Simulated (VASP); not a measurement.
Runs of VASP 6.6.1 on C. The structure is that of space group P6_3/mmc (No. 194), or close to it. The cells are those of the table. 

```csv
level,potentials or basis,cell,k mesh,cutoff (eV),grid for exact exchange (PRECFOCK),share of exact exchange,screening parameter,gap on the mesh (eV),pressure (GPa),largest force (eV/Å)
PBE0,"VASP PAW PBE potentials, release 64 (C)","a = 2.522, b = 2.522, c = 8.237 Å, angles 90.0, 90.0, 120.0°, 8 atoms",8 × 8 × 2,520,Fast,0.25,-,6.36,-7.0,0.33
LDA,"VASP PAW LDA potentials, release 64 (C_h)","a = 2.539, b = 2.539, c = 8.292 Å, angles 90.0, 90.0, 120.0°, 8 atoms",12 × 12 × 4,1300,-,-,-,(d),-19.8,0.32
r2SCAN+D3(BJ),"VASP PAW PBE potentials, release 64 (C_h)","a = 2.539, b = 2.539, c = 8.292 Å, angles 90.0, 90.0, 120.0°, 8 atoms",12 × 12 × 4,1430,-,-,-,4.59,-13.5,0.35
LDA,"VASP PAW LDA potentials, release 64 (C_h)","a = 2.522, b = 2.522, c = 8.237 Å, angles 90.0, 90.0, 120.0°, 8 atoms",12 × 12 × 4,1300,-,-,-,(a),-11.7,0.33
HSE06,"VASP PAW PBE potentials, release 64 (C)","a = 2.522, b = 2.522, c = 8.237 Å, angles 90.0, 90.0, 120.0°, 8 atoms",8 × 8 × 2,520,Fast,0.25,0.2079 1/Å,(b),-6.8,0.33
r2SCAN+rVV10,"VASP PAW PBE potentials, release 64 (C_h)","a = 2.505, b = 2.505, c = 8.182 Å, angles 90.0, 90.0, 120.0°, 8 atoms",12 × 12 × 4,1430,-,-,-,4.66,5.7,0.38
LDA,"VASP PAW LDA potentials, release 64 (C_h)","a = 2.505, b = 2.505, c = 8.182 Å, angles 90.0, 90.0, 120.0°, 8 atoms",12 × 12 × 4,1300,-,-,-,4.43,-2.8,0.34
r2SCAN+D3(BJ),"VASP PAW PBE potentials, release 64 (C_h)","a = 2.505, b = 2.505, c = 8.182 Å, angles 90.0, 90.0, 120.0°, 8 atoms",12 × 12 × 4,1430,-,-,-,(c),4.1,0.37
```

Alike in all rows: task single point; no spin polarisation; smearing fermi-dirac 0.05 eV.

Question: Estimate the missing entries.

Answer: (a) 4.38; (b) 5.59; (c) 4.70; (d) 4.33.

Caveats: the PAW data sets were made with another functional, which shifts forces and pressure a little (at least some runs); the stress differs along the axes, from -11 to 1 GPa (at least some runs); the stress differs along the axes, from -24 to -12 GPa (at least some runs); the stress differs along the axes, from -18 to -5 GPa (at least some runs); the stress differs along the axes, from -16 to -3 GPa (at least some runs); the stress differs along the axes, from -11 to 2 GPa (at least some runs); the stress differs along the axes, from 1 to 15 GPa (at least some runs).

A k mesh can miss the band edges.

Cost: 8 timed runs behind this (inputs of 8 atoms) needed 2.1 to 12 min of wall time each (median 9.7 min), on 1 to 2 MPI ranks of various Intel Xeon processors. Of these: LDA single point (3 runs), 2.1 to 2.7 min each on one MPI rank; HSE06 single point, 9.2 min on 2 MPI ranks; PBE0 single point, 10 min on 2 MPI ranks; r2SCAN+D3(BJ) single point (2 runs), 10 to 11 min each on one MPI rank. Launch command of the longest: `mpirun -np 1 vasp_std > vasp.out`. This isn't a like-for-like benchmark. The hosts were shared with other jobs.
